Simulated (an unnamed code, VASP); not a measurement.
**Two plane-wave programs on Mg4CdS3**

File INCAR:

```
ALGO = Normal
EDIFF = 1E-7
EDIFFG = -0.08
ENCUT = 840
GGA = PE
GGA_COMPAT = False
IBRION = 2
ISIF = 3
ISMEAR = 0
LASPH = True
LCHARG = False
LREAL = False
LWAVE = False
NELM = 120
NELMIN = 4
NSW = 36
PREC = Accurate
SIGMA = 0.2
```

File KPOINTS:

```
k-points
0
Gamma
  3 3 3
```

Contents of POSCAR:

```
Mg4CdS3
1.0
    5.5274784900      0.0000000000      0.0000000000
    0.0000000000      5.5274784900      0.0000000000
    0.0000000000      0.0000000000      5.5274784900
Mg Cd S
4 1 3
Direct
    0.0000000000      0.5000000000      0.5000000000
    0.5000000000      0.0000000000      0.5000000000
    0.5000000000      0.5000000000      0.0000000000
    0.0000000000      0.0000000000      0.0000000000
    0.5000000000      0.5000000000      0.5000000000
    0.5000000000      0.0000000000      0.0000000000
    0.0000000000      0.5000000000      0.0000000000
    0.0000000000      0.0000000000      0.5000000000
```

Input for the unnamed code:

```yaml
crystal:
  lattice:
    - [5.52747849, 0.0, 0.0]
    - [0.0, 5.52747849, 0.0]
    - [0.0, 0.0, 5.52747849]
  atoms:
    - { symbol: Mg, position: [0.0, 0.5, 0.5] }
    - { symbol: Mg, position: [0.5, 0.0, 0.5] }
    - { symbol: Mg, position: [0.5, 0.5, 0.0] }
    - { symbol: Mg, position: [0.0, 0.0, 0.0] }
    - { symbol: Cd, position: [0.5, 0.5, 0.5] }
    - { symbol: S, position: [0.5, 0.0, 0.0] }
    - { symbol: S, position: [0.0, 0.5, 0.0] }
    - { symbol: S, position: [0.0, 0.0, 0.5] }
basis:
  ecutwfc: 420
kpoints:
  mp_grid: { grid: [3, 3, 3] }
hamiltonian:
  xc: pbe
scf:
  occupations: { method: gaussian, width: 0.2 }
  lower_state_search: "off"
output:
  forces: true
  stress: true
  eigenvalues: true
relax:
  adjacent_minimum: "off"
  f_tol: 0.08
  max_steps: 16
  cell: { stress_tol: 0.8 }
```

Alike in both runs: task relaxation of cell and atoms; functional PBE; k mesh 3 × 3 × 3; occupations gaussian, width 0.2 eV; no spin polarisation.

|  | VASP | unnamed code |
| --- | --- | --- |
| version | VASP 6.6.1 | unnamed code |
| potentials or method | VASP PAW PBE potentials, release 64 (Mg_sv, Cd_sv_GW, S) | scalar-relativistic, plane waves, PAW |
| plane-wave cutoff (eV) | 840 | 420 |
| valence electrons in the cell | 78 | 78 |

VASP gave:

```
gap on the k mesh at the Fermi level, each at its own relaxed structure (eV)  : none
relaxed volume (Å³/atom)                                                      : 20.05
relaxed length of the cell vector where the two differ most in proportion (Å) : 5.433
```

**Question.** What did the unnamed code give for the same quantities?

**Answer.** gap on the k mesh at the Fermi level, each at its own relaxed structure (eV): none; relaxed volume (Å³/atom): 19.81; relaxed length of the cell vector where the two differ most in proportion (Å): 5.412.

A gap of «none» marks a metal or a gap that the smearing closes.

The k mesh is coarse, so the values compare programs but aren't converged.

How long it took:

|  | unnamed code | VASP |
| --- | --- | --- |
| wall time | 7.7 s | not given |
| run on | 1 thread | 1 core |
| processor | Arm Neoverse V2 | Intel Xeon Platinum 8259CL (Skylake/Cascade Lake) |
| launch command | `dft run input.yaml --threads 1 --pin off --max-ram 2560MiB --backend cpu --events-out ev --progress --plain --runs-dir out` | `mpirun -np 1 vasp_std > vasp.out` |

Each run was timed once on a host shared with other jobs, which can slow it. The unnamed code's time covers its whole relaxation, of 3 steps. The unnamed code was a development build.
